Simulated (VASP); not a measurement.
# Al3Cu2 (P-3m1) in VASP: a series of runs, part 2 of 2

VASP 6.6.1. The steps go on from the part before.

### Step 3. Single point, r2SCAN

POSCAR reads:

```
Al3Cu2
1.0
    4.0919516368      0.0000000000      0.0000000000
   -2.0459758184      3.5437340685      0.0000000000
    0.0000000000      0.0000000000      4.9927787000
Al Cu
3 2
Direct
    0.0000000000      0.0000000000      0.0000000000
    0.3333333333      0.6666666667      0.3499253500
    0.6666666667      0.3333333333      0.6500746500
    0.3333333333      0.6666666667      0.8395121300
    0.6666666667      0.3333333333      0.1604878700
```

INCAR.step1 reads:

```
ALGO = Normal
EDIFF = 1E-4
ENCUT = 520
GGA = PE
ISMEAR = 1
LASPH = T
LCHARG = F
LREAL = F
LWAVE = T
NBANDS = 24
NELM = 100
PREC = Accurate
SIGMA = 0.02
```

INCAR.step2 reads:

```
ALGO = Normal
EDIFF = 1E-7
ENCUT = 520
ISIF = 2
ISMEAR = 1
ISTART = 1
LASPH = T
LCHARG = F
LMIXTAU = T
LREAL = F
LWAVE = F
METAGGA = R2SCAN
NBANDS = 24
NELM = 100
PREC = Accurate
SIGMA = 0.02
```

KPOINTS reads:

```
k-points
0
Gamma
  12 12 8
```

Potentials or basis: VASP PAW PBE potentials, release 64 (Al, Cu).

Run with:

```
$ cat potpaw_PBE.64/Al/POTCAR potpaw_PBE.64/Cu/POTCAR > POTCAR
$ cp INCAR.step1 INCAR
$ mpirun -np 1 vasp_std > vasp.out
$ cp INCAR.step2 INCAR
$ mpirun -np 1 vasp_std > vasp.out
```

OUTCAR:

```text
EDIFF = 1E-7
   ENCUT = 520
   ISIF = 2
   ISMEAR = 1
   ISTART = 1
   LASPH = T
   LREAL = F
   METAGGA = R2SCAN
   NELM = 100
   PREC = Accurate

 ion  position               nearest neighbor table
   1  0.000  0.000  0.000-   4 2.49   5 2.49   4 2.49   5 2.49   5 2.49   4 2.49   2 2.94   3 2.94
                             2 2.94   3 2.94   2 2.94   3 2.94
   2  0.333  0.667  0.350-   4 2.44   5 2.54   5 2.54   5 2.54   4 2.55   3 2.80   3 2.80   3 2.80
                             1 2.94   1 2.94   1 2.94
   3  0.667  0.333  0.650-   5 2.44   4 2.54   4 2.54   4 2.54   5 2.55   2 2.80   2 2.80   2 2.80
                             1 2.94   1 2.94   1 2.94
   4  0.333  0.667  0.840-   2 2.44   1 2.49   1 2.49   1 2.49   3 2.54   3 2.54   3 2.54   2 2.55

   5  0.667  0.333  0.160-   3 2.44   1 2.49   1 2.49   1 2.49   2 2.54   2 2.54   2 2.54   3 2.55

  LATTYP: Found a hexagonal cell.
 ALAT       =     4.0919516368
 C/A-ratio  =     1.2201460680

  Lattice vectors:

 A1 = (   4.0919516368,   0.0000000000,   0.0000000000)
 A2 = (  -2.0459758184,   3.5437340685,   0.0000000000)
 A3 = (   0.0000000000,   0.0000000000,   4.9927787000)
[... 181 lines left out ...]
 E-fermi :   8.3491     XC(G=0): -11.7656

 val. band max:        8.3460104796   @ k =   0.3333   0.0833   0.0000
 cond. band min:       8.3588795833   @ k =   0.2500   0.2500   0.0000
 fundamental gap:      0.0128691037
 Fermi energy:         8.3490957858

 k-point     1 :       0.0000    0.0000    0.0000
  band No.  band energies     occupation
      1      -3.5154      2.00000
      2       1.6088      2.00000
      3       2.1822      2.00000
      4       2.7808      2.00000
      5       2.7809      2.00000
      6       3.1457      2.00000
[... 637 lines left out ...]
     23      14.3596      0.00000
     24      14.6948      0.00000

 [... further k-points ...]

------------------------ aborting loop because EDIFF is reached ----------------------------------------

  FORCE on cell =-STRESS in cart. coord.  units (eV):
  Direction    XX          YY          ZZ          XY          YZ          ZX
  --------------------------------------------------------------------------------------
  -------------------------------------------------------------------------------------
  Total        0.2563701      0.2563701     -0.0073064      0.0000000      0.0000000      0.0000000
  in kB        5.6734076      5.6734076     -0.1616898      0.0000000      0.0000000      0.0000000
  external PRESSURE =       3.7283751 kB  Pullay stress =       0.0000000 kB

 VOLUME and BASIS-vectors are now :
 -----------------------------------------------------------------------------
  energy-cutoff  :      520.00
  volume of cell :       72.40
      direct lattice vectors                 reciprocal lattice vectors
     4.091951637  0.000000000  0.000000000     0.244382165  0.141094109  0.000000000
    -2.045975818  3.543734069  0.000000000     0.000000000  0.282188217  0.000000000
     0.000000000  0.000000000  4.992778700     0.000000000  0.000000000  0.200289270

 POSITION                                       TOTAL-FORCE (eV/Angst)
 -----------------------------------------------------------------------------------
      0.00000      0.00000      0.00000         0.000000      0.000000      0.000000
     -0.00000      2.36249      1.74710        -0.000000      0.000000      0.006667
      2.04598      1.18124      3.24568         0.000000      0.000000     -0.006667
     -0.00000      2.36249      4.19150         0.000000      0.000000      0.018635
      2.04598      1.18124      0.80128        -0.000000      0.000000     -0.018635
 -----------------------------------------------------------------------------------
    total drift:                               -0.000000      0.000000      0.000000

  FREE ENERGIE OF THE ION-ELECTRON SYSTEM (eV)
  ---------------------------------------------------
  free  energy   TOTEN  =       -42.8137617635 eV

  energy  without entropy=      -42.8136591681  energy(sigma->0) =      -42.81372757
```

OSZICAR.step1:

```text
N       E                     dE             d eps       ncg     rms          rms(c)
DAV:   1     0.175881823632E+03    0.17588E+03   -0.12272E+04  6296   0.148E+03
DAV:   2    -0.127810104308E+02   -0.18866E+03   -0.17572E+03  6312   0.288E+02
DAV:   3    -0.235816937114E+02   -0.10801E+02   -0.10228E+02  8272   0.911E+01
DAV:   4    -0.238940949735E+02   -0.31240E+00   -0.31206E+00  8824   0.130E+01
DAV:   5    -0.239010869282E+02   -0.69920E-02   -0.69912E-02  9048   0.180E+00    0.196E+01
DAV:   6    -0.264979905711E+02   -0.25969E+01   -0.76568E+01  7472   0.245E+02    0.158E+01
DAV:   7    -0.196489552995E+02    0.68490E+01   -0.21251E+01  7768   0.106E+02    0.284E+00
DAV:   8    -0.194874445074E+02    0.16151E+00   -0.20948E+00 10360   0.302E+01    0.184E+00
DAV:   9    -0.194448222024E+02    0.42622E-01   -0.19473E-01  9656   0.984E+00    0.326E-01
DAV:  10    -0.194467047774E+02   -0.18826E-02   -0.94609E-03 10008   0.252E+00    0.339E-01
DAV:  11    -0.194448355951E+02    0.18692E-02   -0.49991E-03  8208   0.205E+00    0.548E-02
DAV:  12    -0.194448733197E+02   -0.37725E-04   -0.34768E-04  6376   0.172E-01
   1 F= -.19444873E+02 E0= -.19444886E+02  d E =0.392151E-04
```

It took 7.7 min on 1 thread of Intel Xeon 6975P-C (Granite Rapids), shared host; peak memory 0.33 GiB.

Results:

```
Free energy            : -42.8138 eV
Pressure               : 0.4 GPa
Largest force          : 0.019 eV/Å
Band gap on the k mesh : zero (an odd number of electrons rules out a gap without spin polarisation)
```

Forces on the atoms (eV/Å):
```
Al   0.000  0.000  0.000
Al   0.000  0.000  0.007
Al   0.000  0.000 -0.007
Cu   0.000  0.000  0.019
Cu   0.000  0.000 -0.019
```

Stress tensor (GPa, compression positive):
```
 0.57  0.00  0.00
 0.00  0.57  0.00
 0.00  0.00 -0.02
```

Levels at points of the mesh, in eV from the Fermi level:
```csv
k point,band 13,band 14,band 15,band 16,band 17,band 18
"(0.00, 0.00, 0.00)",-3.80,-0.22,-0.22,1.39,1.39,2.92
"(0.50, 0.00, 0.00)",-3.26,-3.21,-2.73,-0.79,0.07,0.53
"(0.00, 0.00, 0.50)",1.24,1.24,1.36,1.36,1.85,2.54
"(0.50, 0.00, 0.50)",-4.29,-3.68,-1.90,-0.21,0.91,1.12
```

Caveat: the PAW data sets were made with another functional, which shifts forces and pressure a little.

### Step 4. Single point, r2SCAN

POSCAR is that of step 3.

INCAR.step1 reads:

```
ALGO     = Normal         # electronic algorithm
EDIFF    = 1E-4           # SCF threshold, eV
ENCUT    = 520            # plane-wave cutoff, eV
GGA      = PE             # functional
ISMEAR   = 1              # smearing method
LASPH    = T              # aspherical terms in the spheres
LCHARG   = F              # write CHGCAR
LREAL    = F              # projectors in reciprocal space
LWAVE    = T              # write WAVECAR
NBANDS   = 24             # bands
NELM     = 100            # most SCF steps
PREC     = Accurate       # precision mode
SIGMA    = 0.05           # smearing width, eV
```

INCAR.step2 reads:

```
ALGO     = Normal         # electronic algorithm
EDIFF    = 1E-6           # SCF threshold, eV
ENCUT    = 520            # plane-wave cutoff, eV
ISIF     = 2              # what is computed and relaxed
ISMEAR   = 1              # smearing method
ISTART   = 1            
LASPH    = T              # aspherical terms in the spheres
LCHARG   = F              # write CHGCAR
LMIXTAU  = T            
LREAL    = F              # projectors in reciprocal space
LWAVE    = F              # write WAVECAR
METAGGA  = R2SCAN         # meta-GGA
NBANDS   = 24             # bands
NELM     = 100            # most SCF steps
PREC     = Accurate       # precision mode
SIGMA    = 0.05           # smearing width, eV
```

KPOINTS is that of step 3.

Run with:

```
$ cat potpaw_PBE.64/Al/POTCAR potpaw_PBE.64/Cu/POTCAR > POTCAR
$ cp INCAR.step1 INCAR
$ mpirun -np 1 vasp_std > vasp.out
$ cp INCAR.step2 INCAR
$ mpirun -np 1 vasp_std > vasp.out
```

Run time: 6.7 min. Hardware: 1 thread of Intel Xeon 6975P-C (Granite Rapids), shared host; peak memory 0.33 GiB.

Results (log left out):

```yaml
Free_energy: -42.8140 eV
Pressure: 0.4 GPa
Largest_force: 0.018 eV/Å
Band_gap_on_the_k_mesh: zero (an odd number of electrons rules out a gap without spin polarisation)
```

Forces on the atoms (eV/Å):
```
Al   0.000  0.000  0.000
Al   0.000  0.000  0.005
Al   0.000  0.000 -0.005
Cu   0.000  0.000  0.018
Cu   0.000  0.000 -0.018
```

Stress tensor (GPa, compression positive):
```
 0.56  0.00  0.00
 0.00  0.56  0.00
 0.00  0.00 -0.02
```

Levels at points of the mesh, in eV from the Fermi level:
```
           k point  band 12  band 13  band 14  band 15  band 16  band 17  band 18  band 19
(0.00, 0.00, 0.00)    -3.81    -3.80    -0.22    -0.22     1.39     1.39     2.91     3.40
(0.50, 0.00, 0.00)    -4.27    -3.26    -3.21    -2.73    -0.80     0.07     0.52     3.13
(0.00, 0.00, 0.50)    -4.36     1.24     1.24     1.36     1.36     1.84     2.54     2.54
(0.50, 0.00, 0.50)    -4.38    -4.30    -3.68    -1.90    -0.21     0.91     1.12     5.48
```

Caveat: the PAW data sets were made with another functional, which shifts forces and pressure a little.

### Step 5. Single point, r2SCAN

POSCAR is that of step 4.

INCAR.step1 reads:

```
PREC = Accurate ; ENCUT = 520
ISMEAR = 0 ; SIGMA = 0.1
LREAL = F ; LASPH = T
NELM = 80 ; NBANDS = 24
GGA = PE ; ALGO = Normal
EDIFF = 1E-4 ; LWAVE = T
LCHARG = F
```

INCAR.step2 reads:

```
PREC = Accurate ; ENCUT = 520
EDIFF = 1E-6 ; ISMEAR = 0
SIGMA = 0.1 ; LREAL = F
LASPH = T ; NELM = 80
ALGO = Normal ; ISIF = 2
LWAVE = F ; LCHARG = F
METAGGA = R2SCAN ; LMIXTAU = T
NBANDS = 24 ; ISTART = 1
```

KPOINTS reads:

```
regular mesh
0
Gamma
  1 1 1
```

Potentials or basis: VASP PAW PBE potentials, release 64 (Al, Cu).

Run with:

```
$ cat potpaw_PBE.64/Al/POTCAR potpaw_PBE.64/Cu/POTCAR > POTCAR
$ cp INCAR.step1 INCAR
$ mpirun -np 1 vasp_gam > vasp.out
$ cp INCAR.step2 INCAR
$ mpirun -np 1 vasp_gam > vasp.out
```

OUTCAR:

```text
PREC = Accurate
   ENCUT = 520
   EDIFF = 1E-6
   ISMEAR = 0
   LREAL = F
   LASPH = T
   NELM = 80
   ISIF = 2
   METAGGA = R2SCAN
   ISTART = 1

 ion  position               nearest neighbor table
   1  0.000  0.000  0.000-   4 2.49   5 2.49   4 2.49   5 2.49   5 2.49   4 2.49   2 2.94   3 2.94
                             2 2.94   3 2.94   2 2.94   3 2.94
   2  0.333  0.667  0.350-   4 2.44   5 2.54   5 2.54   5 2.54   4 2.55   3 2.80   3 2.80   3 2.80
                             1 2.94   1 2.94   1 2.94
[... 212 lines left out ...]
  -------------------------------------------------------------------------------------
  Total        6.7716395      6.7716395     -1.4265108      0.0000000      0.0000000      0.0000000
  in kB      149.8547376    149.8547376    -31.5683369      0.0000000      0.0000000      0.0000000
  external PRESSURE =      89.3803795 kB  Pullay stress =       0.0000000 kB

 VOLUME and BASIS-vectors are now :
 -----------------------------------------------------------------------------
  energy-cutoff  :      520.00
  volume of cell :       72.40
      direct lattice vectors                 reciprocal lattice vectors
     4.091951637  0.000000000  0.000000000     0.244382165  0.141094109  0.000000000
    -2.045975818  3.543734069  0.000000000     0.000000000  0.282188217  0.000000000
     0.000000000  0.000000000  4.992778700     0.000000000  0.000000000  0.200289270

 POSITION                                       TOTAL-FORCE (eV/Angst)
 -----------------------------------------------------------------------------------
      0.00000      0.00000      0.00000        -0.000000      0.000000      0.000000
     -0.00000      2.36249      1.74710        -0.000000      0.000000      0.911237
      2.04598      1.18124      3.24568        -0.000000      0.000000     -0.911237
     -0.00000      2.36249      4.19150        -0.000000     -0.000000     -0.356536
      2.04598      1.18124      0.80128         0.000000      0.000000      0.356536
 -----------------------------------------------------------------------------------
    total drift:                               -0.000000      0.000000      0.000000

  FREE ENERGIE OF THE ION-ELECTRON SYSTEM (eV)
  ---------------------------------------------------
  free  energy   TOTEN  =       -32.0003351266 eV

  energy  without entropy=      -31.9104543474  energy(sigma->0) =      -31.95539474
```

OSZICAR.step1:

```text
N       E                     dE             d eps       ncg     rms          rms(c)
DAV:   1     0.215491862308E+03    0.21549E+03   -0.14651E+04    48   0.160E+03
DAV:   2    -0.202315856432E+01   -0.21752E+03   -0.19715E+03    64   0.288E+02
DAV:   3    -0.129777907824E+02   -0.10955E+02   -0.10709E+02    48   0.860E+01
DAV:   4    -0.134571271456E+02   -0.47934E+00   -0.45918E+00    80   0.155E+01
DAV:   5    -0.134597073149E+02   -0.25802E-02   -0.25790E-02    48   0.135E+00    0.197E+01
DAV:   6    -0.153252623158E+02   -0.18656E+01   -0.98204E+01    56   0.254E+02    0.156E+01
DAV:   7    -0.899744976836E+01    0.63278E+01   -0.26831E+01    64   0.934E+01    0.273E+00
DAV:   8    -0.899347316861E+01    0.39766E-02   -0.35851E+00    80   0.350E+01    0.335E+00
DAV:   9    -0.883041047957E+01    0.16306E+00   -0.73164E-01    72   0.197E+01    0.339E-01
DAV:  10    -0.883645768779E+01   -0.60472E-02   -0.27289E-02    80   0.324E+00    0.439E-01
DAV:  11    -0.883267601123E+01    0.37817E-02   -0.98594E-03    64   0.232E+00    0.119E-01
DAV:  12    -0.883260360052E+01    0.72411E-04   -0.17282E-03    72   0.630E-01    0.221E-02
DAV:  13    -0.883260895068E+01   -0.53502E-05   -0.45371E-05    24   0.643E-02
   1 F= -.88326090E+01 E0= -.87876686E+01  d E =-.898808E-01
```

It took 15 s on 1 thread of AMD EPYC 9R45 (Zen 5), shared host; peak memory 0.15 GiB.

What came out:

- Free energy: -32.0003 eV
- Pressure: 8.9 GPa
- Largest force: 0.911 eV/Å
- Band gap on the k mesh: zero (an odd number of electrons rules out a gap without spin polarisation)

Forces on the atoms (eV/Å):
```
Al   0.000  0.000  0.000
Al   0.000  0.000  0.911
Al   0.000  0.000 -0.911
Cu   0.000  0.000 -0.357
Cu   0.000  0.000  0.357
```

Caveat: the k points lie up to 1.77 Å⁻¹ apart, too coarse for converged energies and pressures of a metal; the PAW data sets were made with another functional, which shifts forces and pressure a little.

### Step 6. Single point, r2SCAN

POSCAR is that of step 5.

INCAR.step1 reads:

```
ALGO     = Normal         # electronic algorithm
EDIFF    = 1E-4           # SCF threshold, eV
ENCUT    = 520            # plane-wave cutoff, eV
GGA      = PE             # functional
ISMEAR   = 0              # smearing method
LASPH    = T              # aspherical terms in the spheres
LCHARG   = F              # write CHGCAR
LREAL    = F              # projectors in reciprocal space
LWAVE    = T              # write WAVECAR
NBANDS   = 24             # bands
NELM     = 60             # most SCF steps
PREC     = Accurate       # precision mode
SIGMA    = 0.1            # smearing width, eV
```

INCAR.step2 reads:

```
ALGO     = Normal         # electronic algorithm
EDIFF    = 1E-6           # SCF threshold, eV
ENCUT    = 520            # plane-wave cutoff, eV
ISIF     = 2              # what is computed and relaxed
ISMEAR   = 0              # smearing method
ISTART   = 1            
LASPH    = T              # aspherical terms in the spheres
LCHARG   = F              # write CHGCAR
LMIXTAU  = T            
LREAL    = F              # projectors in reciprocal space
LWAVE    = F              # write WAVECAR
METAGGA  = R2SCAN         # meta-GGA
NBANDS   = 24             # bands
NELM     = 60             # most SCF steps
PREC     = Accurate       # precision mode
SIGMA    = 0.1            # smearing width, eV
```

KPOINTS reads:

```
k-points
0
Gamma
  3 3 2
```

Potentials or basis: VASP PAW PBE potentials, release 64 (Al, Cu).

Run with:

```
$ cat potpaw_PBE.64/Al/POTCAR potpaw_PBE.64/Cu/POTCAR > POTCAR
$ cp INCAR.step1 INCAR
$ mpirun -np 1 vasp_std > vasp.out
$ cp INCAR.step2 INCAR
$ mpirun -np 1 vasp_std > vasp.out
```

It took 35 s on 1 thread of AMD EPYC 9R45 (Zen 5), shared host; peak memory 0.16 GiB.

It converged, with:

| Quantity | Value |
| --- | --- |
| Free energy | -42.3075 eV |
| Pressure | 0.6 GPa |
| Largest force | 0.201 eV/Å |
| Band gap on the k mesh | zero (an odd number of electrons rules out a gap without spin polarisation) |

Forces on the atoms (eV/Å):
```
Al   0.000  0.000  0.000
Al   0.000  0.000  0.201
Al   0.000  0.000 -0.201
Cu   0.000  0.000 -0.079
Cu   0.000  0.000  0.079
```

Stress tensor (GPa, compression positive):
```
 2.24  0.00  0.00
 0.00  2.24  0.00
 0.00  0.00 -2.82
```

Levels at points of the mesh, in eV from the Fermi level:
```
           k point  band 13  band 14  band 15  band 16  band 17  band 18  band 19  band 20
(0.00, 0.00, 0.00)    -3.95    -0.35    -0.35     1.23     1.23     2.79     3.28     5.59
(0.00, 0.00, 0.50)     1.12     1.12     1.21     1.21     1.74     2.39     2.39     2.44
```

Caveat: the k points lie up to 0.63 Å⁻¹ apart, too coarse for converged energies and pressures of a metal; the PAW data sets were made with another functional, which shifts forces and pressure a little.

### Step 7. Overview

| k mesh | smearing | gap on the mesh (eV) | pressure (GPa) | largest force (eV/Å) |
| --- | --- | --- | --- | --- |
| 12 × 12 × 8 | methfessel-paxton 0.01 eV | none | 0.4 | 0.02 |
| 12 × 12 × 8 | methfessel-paxton 0.02 eV | none | 0.4 | 0.02 |
| 12 × 12 × 8 | methfessel-paxton 0.05 eV | none | 0.4 | 0.02 |
| 1 × 1 × 1 | gaussian 0.1 eV | none | 8.9 | 0.91 |
| 3 × 3 × 2 | gaussian 0.1 eV | none | 0.6 | 0.20 |

Alike in all rows: task single point; level r2SCAN; potentials or basis VASP PAW PBE potentials, release 64 (Al, Cu); no spin polarisation; cell as given; cutoff (eV) 520.

Caveats: some runs use coarse meshes; the PAW data sets were made with another functional, which shifts forces and pressure a little.

Absolute energies hang on the potentials; compare differences alone.

The gap in the log of VASP goes by the Fermi energy; the results here count the filled bands.